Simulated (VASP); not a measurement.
# Ti3S2 (R32) in VASP: single point with PBE0

Aim: the single point of Ti3S2 with PBE0.

Program: VASP 6.6.1. These are calculated values, not measurements. Logs are shortened: lines on timing, memory, paths and dates and some standing lists are left out, and cuts for length are marked.

## Step 1: The cell of the first run

The structure is trigonal, space group R32 (No. 155). Conventional cell: a = 5.426 Å, b = 5.426 Å, c = 9.713 Å, α = 90.00°, β = 90.00°, γ = 120.00°. Within 3.3 Å of Ti (site symmetry 2) lie 4 S at 2.42 to 2.44 Å and 8 Ti at 3.12 to 3.24 Å. S (site symmetry 3) has 6 Ti at 2.42 to 2.44 Å and 4 S at 3.13 to 3.26 Å within 3.3 Å.

## Step 2: Single point, PBE0

Input file POSCAR:

```
Ti3S2
1.0
    2.7131139241      1.5664170544      3.2376184047
   -2.7131139241      1.5664170544      3.2376184047
    0.0000000000     -3.1328341088      3.2376184047
Ti S
3 2
Direct
    0.0000000000      0.3356550000      0.6643450000
    0.6643450000      0.0000000000      0.3356550000
    0.3356550000      0.6643450000      0.0000000000
    0.1678390000      0.1678390000      0.1678390000
    0.8321610000      0.8321610000      0.8321610000
```

Input file INCAR.step1:

```
SYSTEM = Ti3S2
PREC = Accurate
ENCUT = 520
EDIFF = 1E-5
ISMEAR = -1
SIGMA = 0.05
LREAL = .FALSE.
LASPH = .TRUE.
NELM = 80
ALGO = Normal
ISIF = 2
LWAVE = .TRUE.
GGA = PE
NBANDS = 32
KPAR = 2
```

Input file INCAR.step2:

```
SYSTEM = Ti3S2
PREC = Accurate
ENCUT = 520
EDIFF = 1E-6
ISMEAR = -1
SIGMA = 0.05
LREAL = .FALSE.
LASPH = .TRUE.
NELM = 80
ALGO = Normal
ISIF = 2
LWAVE = .FALSE.
LCHARG = .TRUE.
GGA = PE
LHFCALC = .TRUE.
AEXX = 0.25
PRECFOCK = Fast
LVHAR = .TRUE.
ISTART = 1
NBANDS = 32
KPAR = 2
```

Input file KPOINTS:

```
Automatic mesh
0
G
  4 4 4
  0 0 0
```

Potentials or basis: VASP PAW PBE potentials, release 64 (Ti_sv, S).

Started as:

```console
> cat potpaw_PBE.64/Ti_sv/POTCAR potpaw_PBE.64/S/POTCAR > POTCAR
> cp INCAR.step1 INCAR
> mpirun -np 2 vasp_std > vasp.out
> cp INCAR.step2 INCAR
> mpirun -np 2 vasp_std > vasp.out
```

OUTCAR:

```text
SYSTEM = Ti3S2
   PREC = Accurate
   ENCUT = 520
   EDIFF = 1E-6
   ISMEAR = -1
   LREAL = .FALSE.
   LASPH = .TRUE.
   NELM = 80
   ISIF = 2
   GGA = PE
   LHFCALC = .TRUE.
   AEXX = 0.25
   PRECFOCK = Fast
   ISTART = 1

 ion  position               nearest neighbor table
   1  0.000  0.336  0.664-   4 2.42   5 2.42   4 2.44   5 2.44
   2  0.664  0.000  0.336-   5 2.42   4 2.42   5 2.44   4 2.44
   3  0.336  0.664  0.000-   4 2.42   5 2.42   4 2.44   5 2.44
   4  0.168  0.168  0.168-   3 2.42   1 2.42   2 2.42   1 2.44   2 2.44   3 2.44
   5  0.832  0.832  0.832-   3 2.42   2 2.42   1 2.42   2 2.44   1 2.44   3 2.44

  LATTYP: Found a trigonal (rhomboedric) cell.
 ALAT       =     4.5051994948
 COS(alpha) =     0.2746660548

  Lattice vectors:

 A1 = (   2.7131139241,   1.5664170544,   3.2376184047)
 A2 = (  -2.7131139241,   1.5664170544,   3.2376184047)
 A3 = (   0.0000000000,  -3.1328341088,   3.2376184047)

Analysis of symmetry for initial positions (statically):
=====================================================================
 Subroutine PRICEL returns:
 Original cell was already a primitive cell.

 Routine SETGRP: Setting up the symmetry group for a
 trigonal (rhombohedral) supercell.

 Subroutine GETGRP returns: Found  6 space group operations
 (whereof  6 operations were pure point group operations)
 out of a pool of 12 trial point group operations.

The static configuration has the point symmetry D_3 .

Analysis of symmetry for dynamics (positions and initial velocities):
=====================================================================
 Subroutine PRICEL returns:
 Original cell was already a primitive cell.

 Routine SETGRP: Setting up the symmetry group for a
 trigonal (rhombohedral) supercell.

 Subroutine GETGRP returns: Found  6 space group operations
 (whereof  6 operations were pure point group operations)
 out of a pool of 12 trial point group operations.

The dynamic configuration has the point symmetry D_3 .

 Subroutine INISYM returns: Found  6 space group operations
 (whereof  6 operations are pure point group operations),
 and found     1 'primitive' translations

----------------------------------------------------------------------------------------

                                     Primitive cell

  volume of cell :      82.5567

  direct lattice vectors                    reciprocal lattice vectors
     2.713113924  1.566417054  3.237618405     0.184290087  0.106399931  0.102956338
    -2.713113924  1.566417054  3.237618405    -0.184290087  0.106399931  0.102956338
     0.000000000 -3.132834109  3.237618405     0.000000000 -0.212799862  0.102956338

  length of vectors
     4.505199495  4.505199495  4.505199495     0.236397523  0.236397523  0.236397523

  position of ions in fractional coordinates (direct lattice)
     0.000000000  0.335655000  0.664345000
     0.664345000  0.000000000  0.335655000
     0.335655000  0.664345000  0.000000000
     0.167839000  0.167839000  0.167839000
     0.832161000  0.832161000  0.832161000

  ion indices of the primitive-cell ions
   primitive index   ion index
                 1           1
                 2           2
                 3           3
                 4           4
                 5           5

----------------------------------------------------------------------------------------

 KPOINTS: Automatic mesh

Automatic generation of k-mesh.
 Grid dimensions read from file:
 generate k-points for:    4    4    4

 Generating k-lattice:

  Cartesian coordinates                     Fractional coordinates (reciprocal lattice)
     0.046072522  0.026599983  0.025739084     0.250000000  0.000000000  0.000000000
    -0.046072522  0.026599983  0.025739084     0.000000000  0.250000000  0.000000000
     0.000000000 -0.053199966  0.025739084     0.000000000  0.000000000  0.250000000

  Length of vectors
     0.059099381  0.059099381  0.059099381

  Shift w.r.t. Gamma in fractional coordinates (k-lattice)
     0.000000000  0.000000000  0.000000000

 Subroutine IBZKPT returns following result:
 ===========================================

 Found     13 irreducible k-points:

 Following reciprocal coordinates:
            Coordinates               Weight
  0.000000  0.000000  0.000000      1.000000
  0.250000 -0.000000  0.000000      6.000000
  0.500000 -0.000000  0.000000      3.000000
  0.250000  0.250000  0.000000      6.000000
  0.500000  0.250000  0.000000     12.000000
 -0.250000  0.250000  0.000000      6.000000
  0.500000  0.500000  0.000000      3.000000
  0.250000  0.250000  0.250000      2.000000
  0.500000  0.250000  0.250000      6.000000
 -0.250000  0.250000  0.250000      6.000000
  0.500000  0.500000  0.250000      6.000000
 -0.250000  0.500000  0.250000      6.000000
  0.500000  0.500000  0.500000      1.000000
   k-points           NKPTS =     13   k-points in BZ     NKDIM =     64   number of bands    NBANDS=     32
   number of dos      NEDOS =    301   number of ions     NIONS =      5
   total plane-waves  NPLWV =  46656
   dimension x,y,z NGX =    36 NGY =   36 NGZ =   36
   dimension x,y,z NGXF=    72 NGYF=   72 NGZF=   72
   ions per type =               3   2
   NGX,Y,Z   is equivalent  to a cutoff of  13.28, 13.28, 13.28 a.u.
   NGXF,Y,Z  is equivalent  to a cutoff of  26.57, 26.57, 26.57 a.u.
 SYSTEM =  Ti3S2
   PREC   = accura    normal or accurate (medium, high low for compatibility)
   ISTART =      1    job   : 0-new  1-cont  2-samecut
   ICHARG =      0    charge: 1-file 2-atom 10-const
   ISPIN  =      1    spin polarized calculation?
   LNONCOLLINEAR =      F non collinear calculations
   LSORBIT =      F    spin-orbit coupling
   LASPH  =      T    aspherical Exc in radial PAW
   ENCUT  =  520.0 eV  38.22 Ry    6.18 a.u.   8.38  8.38  8.38*2*pi/ulx,y,z
   NELM   =     80;   NELMIN=  2; NELMDL=  0     # of ELM steps
   EDIFF  = 0.1E-05   stopping-criterion for ELM
   LREAL  =      F    real-space projection
   EDIFFG = 0.1E-04   stopping-criterion for IOM
   NSW    =      0    number of steps for IOM
   IBRION =     -1    ionic relax: 0-MD 1-quasi-New 2-CG
   NFREE  =      0    steps in history (QN), initial steepest desc. (CG)
   ISIF   =      2    stress and relaxation
   ISYM   =      3    0-nonsym 1-usesym 2-fastsym
   POTIM  = 0.5000    time-step for ionic-motion
   TEBEG  =    0.0;   TEEND  =   0.0 temperature during run
   PSTRESS=    0.0 pullay stress
   NELECT =      48.0000    total number of electrons
   NUPDOWN=      -1.0000    fix difference up-down
   EMIN   =  10.00;   EMAX   =-10.00  energy-range for DOS
   EFERMI =   0.00;   METHOD = LEGACY
   ISMEAR =    -1;   SIGMA  =   0.05  broadening in eV -4-tet -1-fermi 0-gaus
   EFERMI_NEDOS =   21; number of points for ismear=-14 and -15
   IALGO  =     38    algorithm
   IMIX   =      1    mixing-type and parameters
     AMIX     =   0.40;   BMIX     =  1.00
     AMIX_MAG =   1.60;   BMIX_MAG =  1.00
  volume/ion in A,a.u.               =      16.51       111.42
  Fermi-wavevector in a.u.,A,eV,Ry     =   1.366379  2.582082 25.401957  1.866991
  Thomas-Fermi vector in A             =   2.492525
   LORBIT       =      0    0 simple, 1 ext, 2 COOP (PROOUT), +10 PAW based schemes
   GGA     = PE    functional components
   LHFCALC =     T    Hartree Fock is set to
   PRECFOCK=fast      Normal, Fast or Accurate (Low or Medium for compatibility)
   ENCUT4O =  -1.0   cutoff for four orbital integrals eV
   NKREDX  =     1    reduce k-point grid by
   NKREDY  =     1    reduce k-point grid by
   NKREDZ  =     1    reduce k-point grid by
   AEXX    =    0.2500 exact exchange contribution
   HFSCREEN=    0.0000 screening length (either q_TF or 0.3 A-1)
   HFSCREENC=   0.0000 screening length for correlation (either q_TF or 0.3 A-1)
   ENCUTFOCK=  -1.0 apply spherical cutoff to Coloumb kernel
   IVDW    =     0    specifies the selected vdW correction
   LEPSILON=     F    determine dielectric tensor
   LRPA    =     F    only Hartree local field effects (RPA)
 non-spin polarized calculation
  energy-cutoff  :      520.00
  volume of cell :       82.56
 maximum number of plane-waves:      2238
 NGX is ok and might be reduce to    36

 number of electron      47.9999995 magnetization

 Free energy of the ion-electron system (eV)
  ---------------------------------------------------
  ext. energy  EPLUGINS =         0.00000000
  ---------------------------------------------------
  free energy    TOTEN  =       -48.21129454 eV

  energy without entropy =      -48.21106670  energy(sigma->0) =      -48.21118062

 E-fermi :   8.5118     XC(G=0):  -8.8750

 val. band max:        8.2308051107   @ k =   0.5000  -0.0000   0.0000
 cond. band min:       8.7888610417   @ k =   0.2500   0.2500   0.2500
 fundamental gap:      0.5580559310
 Fermi energy:         8.5118111632

 k-point     1 :       0.0000    0.0000    0.0000
  band No.  band energies     occupation
      1     -53.8619      2.00000
      2     -53.8064      2.00000
      3     -53.8064      2.00000
      4     -28.5716      2.00000
      5     -28.5716      2.00000
      6     -28.5365      2.00000
[... 24 lines left out ...]
     31      11.8061      0.00000
     32      12.6268      0.00000

 k-point     2 :       0.2500   -0.0000    0.0000
  band No.  band energies     occupation
      1     -53.8533      2.00000
      2     -53.8149      2.00000
      3     -53.8065      2.00000
      4     -28.6078      2.00000
      5     -28.5837      2.00000
      6     -28.5529      2.00000
[... 24 lines left out ...]
     31      12.1859      0.00000
     32      12.3366      0.00000
[... 348 lines left out ...]
     31      11.8754      0.00000
     32      12.1785      0.00000

 k-point    13 :       0.5000    0.5000    0.5000
  band No.  band energies     occupation
      1     -53.8471      2.00000
      2     -53.8134      2.00000
      3     -53.8134      2.00000
      4     -28.7038      2.00000
      5     -28.5581      2.00000
      6     -28.5203      2.00000
[... 24 lines left out ...]
     31      11.3202      0.00000
     32      11.7955      0.00000

------------------------ aborting loop because EDIFF is reached ----------------------------------------

  FORCE on cell =-STRESS in cart. coord.  units (eV):
  Direction    XX          YY          ZZ          XY          YZ          ZX
  --------------------------------------------------------------------------------------
  -------------------------------------------------------------------------------------
  Total       -1.9855968     -1.9855968     -2.2416428      0.0000000     -0.0000000      0.0000000
  in kB      -38.5344628    -38.5344628    -43.5035445      0.0000000     -0.0000000      0.0000000
  external PRESSURE =     -40.1908234 kB  Pullay stress =       0.0000000 kB

 VOLUME and BASIS-vectors are now :
 -----------------------------------------------------------------------------
  energy-cutoff  :      520.00
  volume of cell :       82.56
      direct lattice vectors                 reciprocal lattice vectors
     2.713113924  1.566417054  3.237618405     0.184290087  0.106399931  0.102956338
    -2.713113924  1.566417054  3.237618405    -0.184290087  0.106399931  0.102956338
     0.000000000 -3.132834109  3.237618405     0.000000000 -0.212799862  0.102956338

 POSITION                                       TOTAL-FORCE (eV/Angst)
 -----------------------------------------------------------------------------------
     -0.91067     -1.55551      3.23762         0.067574     -0.117041      0.000000
      1.80244     -0.01091      3.23762         0.067574      0.117041      0.000000
     -0.89177      1.56642      3.23762        -0.135147      0.000000     -0.000000
      0.00000      0.00000      1.63020         0.000000     -0.000000      0.049009
      0.00000      0.00000      8.08266         0.000000     -0.000000     -0.049009
 -----------------------------------------------------------------------------------
    total drift:                                0.000009     -0.000003      0.000000

  FREE ENERGIE OF THE ION-ELECTRON SYSTEM (eV)
  ---------------------------------------------------
  free  energy   TOTEN  =       -48.2112945433 eV

  energy  without entropy=      -48.2110667007  energy(sigma->0) =      -48.21118062
```

It took 14 min on 2 MPI ranks of Intel Xeon 6975P-C (Granite Rapids), shared host; peak memory 0.22 GiB.

What came out:

```
Free energy            : -48.2113 eV
Pressure               : -4.0 GPa
Largest force          : 0.135 eV/Å
Band gap on the k mesh : zero (bands 24 and 25 overlap by 0.57 eV)
```

Forces in eV/Å, atoms in the order of the input:
```
Ti   0.068 -0.117  0.000
Ti   0.068  0.117  0.000
Ti  -0.135  0.000  0.000
S    0.000  0.000  0.049
S    0.000  0.000 -0.049
```

Levels at points of the mesh, in eV from the Fermi level:
```tsv
k point	band 22	band 23	band 24	band 25	band 26	band 27
(0.00, 0.00, 0.00)	-2.00	-0.55	-0.55	1.37	1.37	2.74
(0.50, 0.00, 0.00)	-1.53	-1.22	-1.03	-0.28	1.73	2.32
(0.50, 0.50, 0.00)	-1.54	-1.36	-0.72	0.72	1.51	2.38
(0.50, 0.50, 0.50)	-0.56	-0.56	0.29	0.94	0.94	1.82
```

Caveat: the k points lie up to 0.37 Å⁻¹ apart, too coarse for converged energies and pressures of a metal; the PAW data sets were made with another functional, which shifts forces and pressure a little.

The gap in the log of VASP goes by the Fermi energy; the results here count the filled bands.